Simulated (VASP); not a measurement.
# WS2 (R3m) in VASP: a series of runs, part 2 of 2

VASP 6.6.1. Earlier steps stand in the parts before.

## 4. Single point, PBEsol+D3(BJ)

This run uses another cell than the first one, of 18.14 Å³/atom.

Contents of INCAR:

```
SYSTEM = WS2
  ALGO = Normal
  EDIFF = 1E-6
  ENCUT = 520
  GGA = PS
  ISIF = 2
  ISMEAR = 0
  IVDW = 12
  LASPH = .TRUE.
  LCHARG = .FALSE.
  LREAL = .FALSE.
  LWAVE = .FALSE.
  NBANDS = 20
  NELM = 60
  PREC = Accurate
  SIGMA = 0.05
```

Contents of KPOINTS:

```
k-points
0
G
  12 12 12
  0 0 0
```

Contents of POSCAR:

```
WS2
1.0
    1.5837000000      0.9143496213      6.2633000000
   -1.5837000000      0.9143496213      6.2633000000
    0.0000000000     -1.8286992426      6.2633000000
W S
1 2
Direct
    0.9993605138      0.9993605138      0.9993605138
    0.7554704513      0.7554704513      0.7554704513
    0.5764690349      0.5764690349      0.5764690349
```

Potentials or basis: VASP PAW PBE potentials, release 64 (W_sv, S).

Command:

```sh
$ cat potpaw_PBE.64/W_sv/POTCAR potpaw_PBE.64/S/POTCAR > POTCAR
$ mpirun -np 1 vasp_std > vasp.out
```

OUTCAR:

```text
SYSTEM = WS2
   EDIFF = 1E-6
   ENCUT = 520
   GGA = PS
   ISIF = 2
   ISMEAR = 0
   IVDW = 12
   LASPH = .TRUE.
   LREAL = .FALSE.
   NELM = 60
   PREC = Accurate
 IVDW          = 12

 ion  position               nearest neighbor table
   1  0.999  0.999  0.999-   2 2.48   2 2.48   2 2.48   3 2.49   3 2.49   3 2.49
   2  0.755  0.755  0.755-   1 2.48   1 2.48   1 2.48
   3  0.576  0.576  0.576-   1 2.49   1 2.49   1 2.49

  LATTYP: Found a trigonal (rhomboedric) cell.
 ALAT       =     6.5248040438
 COS(alpha) =     0.8821740683

  Lattice vectors:

 A1 = (   1.5837000000,   0.9143496213,   6.2633000000)
 A2 = (  -1.5837000000,   0.9143496213,   6.2633000000)
 A3 = (   0.0000000000,  -1.8286992426,   6.2633000000)

Analysis of symmetry for initial positions (statically):
=====================================================================
 Subroutine PRICEL returns:
 Original cell was already a primitive cell.

 Routine SETGRP: Setting up the symmetry group for a
 trigonal (rhombohedral) supercell.

 Subroutine GETGRP returns: Found  6 space group operations
 (whereof  6 operations were pure point group operations)
 out of a pool of 12 trial point group operations.

The static configuration has the point symmetry C_3v.

Analysis of symmetry for dynamics (positions and initial velocities):
=====================================================================
 Subroutine PRICEL returns:
 Original cell was already a primitive cell.

 Routine SETGRP: Setting up the symmetry group for a
 trigonal (rhombohedral) supercell.

 Subroutine GETGRP returns: Found  6 space group operations
 (whereof  6 operations were pure point group operations)
 out of a pool of 12 trial point group operations.

The dynamic configuration has the point symmetry C_3v.

 Subroutine INISYM returns: Found  6 space group operations
 (whereof  6 operations are pure point group operations),
[... 114 lines left out ...]
   EFERMI_NEDOS =   21; number of points for ismear=-14 and -15
   IALGO  =     38    algorithm
   IMIX   =      4    mixing-type and parameters
     AMIX     =   0.40;   BMIX     =  1.00
     AMIX_MAG =   1.60;   BMIX_MAG =  1.00
  volume/ion in A,a.u.               =      18.14       122.41
  Fermi-wavevector in a.u.,A,eV,Ry     =   1.279831  2.418530 22.285909  1.637968
  Thomas-Fermi vector in A             =   2.412294
   LORBIT       =      0    0 simple, 1 ext, 2 COOP (PROOUT), +10 PAW based schemes
   GGA     = PS    functional components
   LHFCALC =     F    Hartree Fock is set to
   AEXX    =    0.0000 exact exchange contribution
   IVDW    =    12    specifies the selected vdW correction
   LEPSILON=     F    determine dielectric tensor
   LRPA    =     F    only Hartree local field effects (RPA)
 non-spin polarized calculation
 Gauss-broadening in eV      SIGMA  =   0.05
  energy-cutoff  :      520.00
  volume of cell :       54.42
 maximum number of plane-waves:      1485
 NGX is ok and might be reduce to    50

 number of electron      26.0000000 magnetization

 Free energy of the ion-electron system (eV)
  ---------------------------------------------------
  ext. energy  EPLUGINS =         0.00000000
  ---------------------------------------------------
  free energy    TOTEN  =       -24.99688154 eV

  energy without entropy =      -24.99688154  energy(sigma->0) =      -24.99688154

 E-fermi :   7.0344     XC(G=0): -11.1156

 val. band max:        6.7937069275   @ k =   0.5000   0.5000   0.5000
 cond. band min:       7.7468036534   @ k =  -0.1667   0.1667   0.0000
 fundamental gap:      0.9530967259
 Fermi energy:         7.0343502586

 k-point     1 :       0.0000    0.0000    0.0000
  band No.  band energies     occupation
      1     -67.5773      2.00000
      2     -31.7886      2.00000
      3     -31.5892      2.00000
      4     -31.5892      2.00000
      5      -8.0928      2.00000
      6      -6.3929      2.00000
[... 541 lines left out ...]
     19      14.7678      0.00000
     20      15.2617      0.00000

 [... further k-points ...]

------------------------ aborting loop because EDIFF is reached ----------------------------------------

 Edisp (eV)   -1.12976

 E8    (eV) :    -0.7324

  FORCE on cell =-STRESS in cart. coord.  units (eV):
  Direction    XX          YY          ZZ          XY          YZ          ZX
  --------------------------------------------------------------------------------------
  -------------------------------------------------------------------------------------
  Total      -3.96484    -3.96484    -7.97030     0.00000     0.00000     0.00000
  in kB    -116.73388  -116.73388  -234.66364     0.00000     0.00000     0.00000
  external pressure =     -156.04 kB  Pullay stress =        0.00 kB

 VOLUME and BASIS-vectors are now :
 -----------------------------------------------------------------------------
  energy-cutoff  :      520.00
  volume of cell :       54.42
      direct lattice vectors                 reciprocal lattice vectors
     1.583700000  0.914349621  6.263300000     0.315716360  0.182278926  0.053220081
    -1.583700000  0.914349621  6.263300000    -0.315716360  0.182278926  0.053220081
     0.000000000 -1.828699243  6.263300000     0.000000000 -0.364557851  0.053220081

 POSITION                                       TOTAL-FORCE (eV/Angst)
 -----------------------------------------------------------------------------------
      0.00000      0.00000     18.77788         0.000000     -0.000000     -0.002314
      0.00000      0.00000     14.19521         0.000000      0.000000     -2.110343
      0.00000      0.00000     10.83180         0.000000     -0.000000      2.112657
 -----------------------------------------------------------------------------------
    total drift:                               -0.000000      0.000000     -0.000151

  FREE ENERGIE OF THE ION-ELECTRON SYSTEM (eV)
  ---------------------------------------------------
  free  energy   TOTEN  =       -26.1266400422 eV

  energy  without entropy=      -26.1266400422  energy(sigma->0) =      -26.12664004
```

stdout:

```text
POSCAR found type information on POSCAR W S
 POSCAR found :  2 types and       3 ions
 scaLAPACK will be used
 -----------------------------------------------------------------------------
|                                                                             |
|                                                                             |
|     You enforced a specific xc type in the INCAR file but a different       |
|     I HOPE YOU KNOW WHAT YOU ARE DOING!                                     |
|                                                                             |
 -----------------------------------------------------------------------------

 LDA part: xc-table for (Slater+PW92), standard interpolation
 POSCAR, INCAR and KPOINTS ok, starting setup
 FFT: planning ... GRIDC
 FFT: planning ... GRID_SOFT
 FFT: planning ... GRID
 WAVECAR not read
 entering main loop
```

It took 18 min on 1 thread of Oxide Virtual Turin-like, shared host; peak memory 0.43 GiB.

Results:

* Free energy: -26.1266 eV
* Pressure: -15.6 GPa
* Largest force: 2.113 eV/Å
* Band gap on the k mesh: 0.95 eV (least direct gap 2.03 eV)
* Dispersion energy per atom: -0.377 eV

Forces on the atoms (eV/Å):
```
W    0.000  0.000 -0.002
S    0.000  0.000 -2.110
S    0.000  0.000  2.113
```

Stress tensor (GPa, compression positive):
```
-11.67   0.00   0.00
  0.00 -11.67   0.00
  0.00   0.00 -23.47
```

Levels at points of the mesh, in eV from the valence-band top:
```
           k point  band 10  band 11  band 12  band 13  band 14  band 15  band 16  band 17
(0.00, 0.00, 0.00)    -1.43    -1.43    -1.28    -1.25     2.47     2.47     2.55     2.55
(0.50, 0.00, 0.00)    -3.28    -2.39    -1.40    -1.08     2.60     2.73     3.64     3.80
(0.50, 0.50, 0.00)    -3.16    -3.04    -1.37    -1.20     2.69     2.81     3.35     4.20
(0.50, 0.50, 0.50)    -2.54    -1.38    -1.38     0.00     2.35     2.35     2.62     2.62
```

Caveat: the stress differs along the axes, from -23 to -12 GPa; the PAW data sets were made with another functional, which shifts forces and pressure a little; spin-orbit coupling is left out, which moves the levels of the heavy elements. A k mesh can miss the band edges.

## 5. Single point, PBEsol+D3(BJ)

This run uses another cell than the first one, of 18.23 Å³/atom.

Contents of INCAR:

```
SYSTEM = WS2
  PREC = Accurate
  ENCUT = 520
  EDIFF = 1E-6
  ISMEAR = 0
  SIGMA = 0.05
  LREAL = .False.
  LASPH = .True.
  NELM = 100
  ALGO = Normal
  ISIF = 2
  LWAVE = .False.
  LCHARG = .False.
  GGA = PS
  IVDW = 12
  NBANDS = 20
```

Contents of KPOINTS:

```
Automatic mesh
0
Gamma
  12 12 12
  0 0 0
```

Contents of POSCAR:

```
WS2
1.0
    1.5369000000      0.8873296287      6.6839666667
   -1.5369000000      0.8873296287      6.6839666667
    0.0000000000     -1.7746592574      6.6839666667
W S
1 2
Direct
    0.9993605138      0.9993605138      0.9993605138
    0.7554704513      0.7554704513      0.7554704513
    0.5764690349      0.5764690349      0.5764690349
```

Command:

```sh
$ cat potpaw_PBE.64/W_sv/POTCAR potpaw_PBE.64/S/POTCAR > POTCAR
$ mpirun -np 1 vasp_std > vasp.out
```

It took 23 min on 1 thread of Oxide Virtual Turin-like, shared host; peak memory 0.45 GiB.

The run converged. Its results:

* Free energy: -25.6492 eV
* Pressure: -16.4 GPa
* Largest force: 3.128 eV/Å
* Band gap on the k mesh: 0.81 eV (least direct gap 1.47 eV)
* Dispersion energy per atom: -0.373 eV

Forces on the atoms (eV/Å):
```
W    0.000  0.000 -0.005
S    0.000  0.000 -3.123
S    0.000  0.000  3.128
```

Stress tensor (GPa, compression positive):
```
 -6.39   0.00   0.00
  0.00  -6.39   0.00
  0.00   0.00 -36.47
```

Levels at points of the mesh, in eV from the valence-band top:
| k point | band 9 | band 10 | band 11 | band 12 | band 13 | band 14 | band 15 | band 16 | band 17 | band 18 |
| --- | --- | --- | --- | --- | --- | --- | --- | --- | --- | --- |
| (0.00, 0.00, 0.00) | -1.64 | -1.64 | -1.64 | -0.44 | -0.44 | 2.79 | 2.79 | 3.04 | 3.04 | 5.49 |
| (0.50, 0.00, 0.00) | -4.36 | -2.51 | -2.44 | -1.27 | -0.35 | 2.60 | 3.54 | 3.82 | 3.88 | 5.47 |
| (0.50, 0.50, 0.00) | -4.11 | -3.01 | -2.36 | -1.03 | -0.56 | 2.87 | 3.48 | 3.52 | 4.19 | 5.83 |
| (0.50, 0.50, 0.50) | -1.65 | -1.65 | -0.46 | -0.41 | -0.41 | 2.68 | 2.68 | 3.13 | 3.13 | 6.17 |

Caveat: the stress differs along the axes, from -36 to -6 GPa; the PAW data sets were made with another functional, which shifts forces and pressure a little; spin-orbit coupling is left out, which moves the levels of the heavy elements. A k mesh can miss the band edges.

## 6. The runs side by side

| cell | gap on the mesh (eV) | pressure (GPa) | largest force (eV/Å) |
| --- | --- | --- | --- |
| a = 6.517 Å, angles 27.7°, 3 atoms | 0.98 | -11.9 | 1.89 |
| a = 6.909 Å, angles 25.3°, 3 atoms | 0.78 | -12.6 | 2.94 |
| a = 6.525 Å, angles 28.1°, 3 atoms | 0.95 | -15.6 | 2.11 |
| a = 6.916 Å, angles 25.7°, 3 atoms | 0.81 | -16.4 | 3.13 |

Alike in all rows: task single point; level PBEsol+D3(BJ); potentials or basis VASP PAW PBE potentials, release 64 (W_sv, S); no spin polarisation; k mesh 12 × 12 × 12; cutoff (eV) 520; smearing gaussian 0.05 eV.

Caveats: the PAW data sets were made with another functional, which shifts forces and pressure a little; spin-orbit coupling is left out, which moves the levels of the heavy elements; the stress differs along the axes, from -22 to -7 GPa (at least some runs); the stress differs along the axes, from -36 to -1 GPa (at least some runs); the stress differs along the axes, from -23 to -12 GPa (at least some runs); the stress differs along the axes, from -36 to -6 GPa (at least some runs).

Absolute energies hang on the potentials; compare differences alone.
